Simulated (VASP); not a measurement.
# MgI2 (Cm) in VASP: single point with r2SCAN

Aim: the single point of MgI2 with r2SCAN.

All numbers are computed with VASP 6.6.1; they aren't measurements. Logs are shortened: lines on timing, memory, paths and dates and some standing lists are left out, and cuts for length are marked.

**1. The cell of the first run**

The structure is monoclinic, space group Cm (No. 8). Conventional cell: a = 7.171 Å, b = 4.140 Å, c = 6.880 Å, α = 90.00°, β = 90.00°, γ = 90.00°. Within 2.3 Å of Mg (site symmetry m) lie 1 I at 1.71 Å. I (site symmetry m) has 1 Mg at 1.71 Å within 2.3 Å. I (site symmetry m) has 3 Mg at 3.02 to 3.56 Å and 11 I at 3.77 to 4.38 Å within 4.4 Å.

**2. Single point, r2SCAN (shortest bond scaled by 0.58, partial waves polarizable)**

The input, POSCAR:

```
MgI2
1.0
    4.1400000000      0.0000000000      0.0000000000
   -2.0700000000      3.5853451717      0.0000000000
    0.0000000000      0.0000000000      6.8800000000
Mg I
1 2
Direct
   -0.1400000000     -0.0700000000      0.0525000000
    0.4733333333      0.7366666667      0.1975000000
    0.6666666667      0.3333333333      0.7500000000
```

The input, INCAR.step1:

```
SYSTEM = MgI2
PREC     = Accurate       ! precision mode
ENCUT    = 520            ! plane-wave cutoff, eV
ISMEAR   = -1             ! smearing method
SIGMA    = 0.03           ! smearing width, eV
LREAL    = .False.        ! projectors in reciprocal space
LASPH    = .True.         ! aspherical terms in the spheres
NELM     = 80             ! most SCF steps
NBANDS   = 15             ! bands
GGA      = PE             ! functional
ALGO     = Normal         ! electronic algorithm
EDIFF    = 1E-4           ! SCF threshold, eV
LWAVE    = .True.         ! write WAVECAR
LCHARG   = .False.        ! write CHGCAR
```

The input, INCAR.step2:

```
SYSTEM = MgI2
PREC     = Accurate       ! precision mode
ENCUT    = 520            ! plane-wave cutoff, eV
EDIFF    = 1E-6           ! SCF threshold, eV
ISMEAR   = -1             ! smearing method
SIGMA    = 0.03           ! smearing width, eV
LREAL    = .False.        ! projectors in reciprocal space
LASPH    = .True.         ! aspherical terms in the spheres
NELM     = 80             ! most SCF steps
ALGO     = Normal         ! electronic algorithm
ISIF     = 2              ! what is computed and relaxed
LWAVE    = .False.        ! write WAVECAR
LCHARG   = .False.        ! write CHGCAR
METAGGA  = R2SCAN         ! meta-GGA
LMIXTAU  = .True.       
NBANDS   = 15             ! bands
ISTART   = 1
```

The input, KPOINTS:

```
regular mesh
0
Gamma
  7 7 4
  0 0 0
```

Potentials or basis: VASP PAW PBE potentials, release 64 (Mg, I).

Launch:

```
cat potpaw_PBE.64/Mg/POTCAR potpaw_PBE.64/I/POTCAR > POTCAR
cp INCAR.step1 INCAR
mpirun -np 1 vasp_std > vasp.out
cp INCAR.step2 INCAR
mpirun -np 1 vasp_std > vasp.out
```

OUTCAR:

```text
SYSTEM = MgI2
   PREC = Accurate
   ENCUT = 520
   EDIFF = 1E-6
   ISMEAR = -1
   LREAL = .False.
   LASPH = .True.
   NELM = 80
   ISIF = 2
   METAGGA = R2SCAN
   ISTART = 1

 ion  position               nearest neighbor table
   1  0.860  0.930  0.053-   2 1.71   3 3.02   3 3.02   2 3.18   2 3.18   3 3.56
   2  0.473  0.737  0.197-   1 1.71   1 3.18   1 3.18
   3  0.667  0.333  0.750-   1 3.02   1 3.02   1 3.56

 -----------------------------------------------------------------------------
|                                                                             |
|           W    W    AA    RRRRR   N    N  II  N    N   GGGG   !!!           |
|           W    W   A  A   R    R  NN   N  II  NN   N  G    G  !!!           |
|           W    W  A    A  R    R  N N  N  II  N N  N  G       !!!           |
|           W WW W  AAAAAA  RRRRR   N  N N  II  N  N N  G  GGG   !            |
|           WW  WW  A    A  R   R   N   NN  II  N   NN  G    G                |
|           W    W  A    A  R    R  N    N  II  N    N   GGGG   !!!           |
|                                                                             |
|     The distance between some ions is very small. Please check the          |
|     nearest-neighbor list in the OUTCAR file.                               |
|     I HOPE YOU KNOW WHAT YOU ARE DOING!                                     |
|                                                                             |
 -----------------------------------------------------------------------------

  LATTYP: Found a hexagonal cell.
 ALAT       =     4.1400000000
 C/A-ratio  =     1.6618357488

  Lattice vectors:

 A1 = (   4.1400000000,   0.0000000000,   0.0000000000)
 A2 = (  -2.0700000000,   3.5853451717,   0.0000000000)
 A3 = (   0.0000000000,   0.0000000000,   6.8800000000)

Analysis of symmetry for initial positions (statically):
=====================================================================
 Subroutine PRICEL returns:
 Original cell was already a primitive cell.

 Routine SETGRP: Setting up the symmetry group for a
 hexagonal supercell.

 Subroutine GETGRP returns: Found  2 space group operations
 (whereof  2 operations were pure point group operations)
 out of a pool of 24 trial point group operations.

The static configuration has the point symmetry C_1h.

Analysis of symmetry for dynamics (positions and initial velocities):
=====================================================================
 Subroutine PRICEL returns:
 Original cell was already a primitive cell.

 Routine SETGRP: Setting up the symmetry group for a
 hexagonal supercell.

 Subroutine GETGRP returns: Found  2 space group operations
 (whereof  2 operations were pure point group operations)
[... 116 lines left out ...]
   NUPDOWN=      -1.0000    fix difference up-down
   EMIN   =  10.00;   EMAX   =-10.00  energy-range for DOS
   EFERMI =   0.00;   METHOD = LEGACY
   ISMEAR =    -1;   SIGMA  =   0.03  broadening in eV -4-tet -1-fermi 0-gaus
   EFERMI_NEDOS =   21; number of points for ismear=-14 and -15
   IALGO  =     38    algorithm
   IMIX   =      4    mixing-type and parameters
     AMIX     =   0.40;   BMIX     =  1.00
     AMIX_MAG =   1.60;   BMIX_MAG =  1.00
  volume/ion in A,a.u.               =      34.04       229.72
  Fermi-wavevector in a.u.,A,eV,Ry     =   0.882555  1.667786 10.597613  0.778903
  Thomas-Fermi vector in A             =   2.003202
   LORBIT       =      0    0 simple, 1 ext, 2 COOP (PROOUT), +10 PAW based schemes
   METAGGA = R2SCAN    functional components
   LHFCALC =     F    Hartree Fock is set to
   AEXX    =    0.0000 exact exchange contribution
   IVDW    =     0    specifies the selected vdW correction
   LEPSILON=     F    determine dielectric tensor
   LRPA    =     F    only Hartree local field effects (RPA)
 non-spin polarized calculation
  energy-cutoff  :      520.00
  volume of cell :      102.12
 maximum number of plane-waves:      2779
   NGX = 15   NGY = 15   NGZ = 25

 number of electron      16.0000000 magnetization

 Free energy of the ion-electron system (eV)
  ---------------------------------------------------
  ext. energy  EPLUGINS =         0.00000000
  ---------------------------------------------------
  free energy    TOTEN  =       -46.09910816 eV

  energy without entropy =      -46.09910816  energy(sigma->0) =      -46.09910816

 E-fermi :   3.6079     XC(G=0):  -8.4176

 val. band max:        3.0059443856   @ k =   0.0000   0.0000   0.0000
 cond. band min:       5.4253688713   @ k =   0.0000   0.4286   0.5000
 fundamental gap:      2.4194244856
 Fermi energy:         3.6078945544

 k-point     1 :       0.0000    0.0000    0.0000
  band No.  band energies     occupation
      1     -11.8040      2.00000
      2      -9.0309      2.00000
      3      -1.7697      2.00000
      4      -0.0064      2.00000
      5       0.2008      2.00000
      6       1.9209      2.00000
      7       2.7740      2.00000
      8       3.0059      2.00000
      9       5.5786      0.00000
     10       7.7763      0.00000
     11       8.0410      0.00000
     12       9.3337      0.00000
     13      10.4160      0.00000
     14      11.3655      0.00000
[... 401 lines left out ...]
      2      -8.8061      2.00000
      3      -1.8665      2.00000
      4      -1.1285      2.00000
      5      -0.2402      2.00000
      6       1.0936      2.00000
      7       1.6446      2.00000
      8       2.5458      2.00000
      9       5.8852      0.00000
     10       7.8530      0.00000
     11       8.9778      0.00000
     12       9.7787      0.00000
     13      10.4627      0.00000
     14      11.2461      0.00000
     15      11.7548      0.00000

 [... further k-points ...]
[... 5 lines left out ...]
  --------------------------------------------------------------------------------------
  -------------------------------------------------------------------------------------
  Total       31.1346693     11.0699917     21.1643132     17.3765205    -14.9812703    -25.9483101
  in kB      488.4668413    173.6753275    332.0435203    272.6174478   -235.0387506   -407.0988820
  external PRESSURE =     331.3952297 kB  Pullay stress =       0.0000000 kB

 VOLUME and BASIS-vectors are now :
 -----------------------------------------------------------------------------
  energy-cutoff  :      520.00
  volume of cell :      102.12
      direct lattice vectors                 reciprocal lattice vectors
     4.140000000  0.000000000  0.000000000     0.241545894  0.139456587  0.000000000
    -2.070000000  3.585345172  0.000000000     0.000000000  0.278913174  0.000000000
     0.000000000  0.000000000  6.880000000     0.000000000  0.000000000  0.145348837

 POSITION                                       TOTAL-FORCE (eV/Angst)
 -----------------------------------------------------------------------------------
      1.63530      3.33437      0.36120        25.386660     14.656995    -22.623046
      0.43470      2.64120      1.35880       -25.604081    -14.782523     22.225105
      2.07000      1.19512      5.16000         0.217421      0.125528      0.397942
 -----------------------------------------------------------------------------------
    total drift:                                0.000131      0.000077     -0.000074

  FREE ENERGIE OF THE ION-ELECTRON SYSTEM (eV)
  ---------------------------------------------------
  free  energy   TOTEN  =       -46.0991081619 eV

  energy  without entropy=      -46.0991081619  energy(sigma->0) =      -46.09910816
```

OUTCAR.step1:

```text
SYSTEM = MgI2
   PREC = Accurate
   ENCUT = 520
   ISMEAR = -1
   LREAL = .False.
   LASPH = .True.
   NELM = 80
[... 670 lines left out ...]
      1.63530      3.33437      0.36120        25.283176     14.597249    -22.459183
      0.43470      2.64120      1.35880       -25.458185    -14.698290     22.081048
      2.07000      1.19512      5.16000         0.175008      0.101041      0.378135
 -----------------------------------------------------------------------------------
    total drift:                                0.000924      0.000534      0.002877

  FREE ENERGIE OF THE ION-ELECTRON SYSTEM (eV)
  ---------------------------------------------------
  free  energy   TOTEN  =         3.0136206790 eV

  energy  without entropy=        3.0136206790  energy(sigma->0) =        3.01362068
```

OSZICAR.step1:

```text
N       E                     dE             d eps       ncg     rms          rms(c)
DAV:   1     0.897082805475E+02    0.89708E+02   -0.56163E+03  1800   0.831E+02
DAV:   2     0.875649531036E+01   -0.80952E+02   -0.73510E+02  2498   0.138E+02
DAV:   3     0.250167903840E+01   -0.62548E+01   -0.62297E+01  2486   0.432E+01
DAV:   4     0.237755689466E+01   -0.12412E+00   -0.12411E+00  2577   0.732E+00
DAV:   5     0.237657038194E+01   -0.98651E-03   -0.98650E-03  2550   0.617E-01    0.441E+00
DAV:   6     0.284277637427E+01    0.46621E+00   -0.27315E-01  2276   0.279E+00    0.271E+00
DAV:   7     0.300651819231E+01    0.16374E+00   -0.28963E-01  2437   0.287E+00    0.118E+00
DAV:   8     0.301348425272E+01    0.69661E-02   -0.32669E-02  2409   0.104E+00    0.340E-01
DAV:   9     0.301358692547E+01    0.10267E-03   -0.26759E-03  2521   0.309E-01    0.177E-01
DAV:  10     0.301362067900E+01    0.33754E-04   -0.33694E-04  2311   0.105E-01
   1 F= 0.30136207E+01 E0= 0.30136207E+01  d E =-.236953E-10
```

It took 4.7 min on 1 thread of Intel Xeon Platinum 8488C (Sapphire Rapids), shared host; peak memory 0.3 GiB.

Results:

```
Free energy            : -46.0991 eV
Pressure               : 33.1 GPa
Largest force          : 37.029 eV/Å
Band gap on the k mesh : 2.42 eV (least direct gap 2.57 eV)
```

Forces in eV/Å, atoms in the order of the input:
```
Mg   25.387  14.657 -22.623
I   -25.604 -14.783  22.225
I     0.217   0.126   0.398
```

Levels at points of the mesh, in eV from the valence-band top:
| k point | band 4 | band 5 | band 6 | band 7 | band 8 | band 9 | band 10 | band 11 | band 12 | band 13 |
| --- | --- | --- | --- | --- | --- | --- | --- | --- | --- | --- |
| (0.00, 0.00, 0.00) | -3.01 | -2.81 | -1.08 | -0.23 | 0.00 | 2.57 | 4.77 | 5.04 | 6.33 | 7.41 |
| (0.00, 0.00, 0.50) | -2.99 | -2.78 | -2.11 | -0.29 | -0.01 | 2.75 | 5.02 | 5.36 | 6.98 | 7.08 |

Caveat: the cell differs from its parent crystal (shortest bond scaled by 0.58, partial waves polarizable); atoms lie so close that the PAW spheres overlap strongly, which falsifies energies and pressures; the stress differs along the axes, from 17 to 49 GPa; the PAW data sets were made with another functional, which shifts forces and pressure a little; spin-orbit coupling is left out, which moves the levels of the heavy elements. A k mesh can miss the band edges.
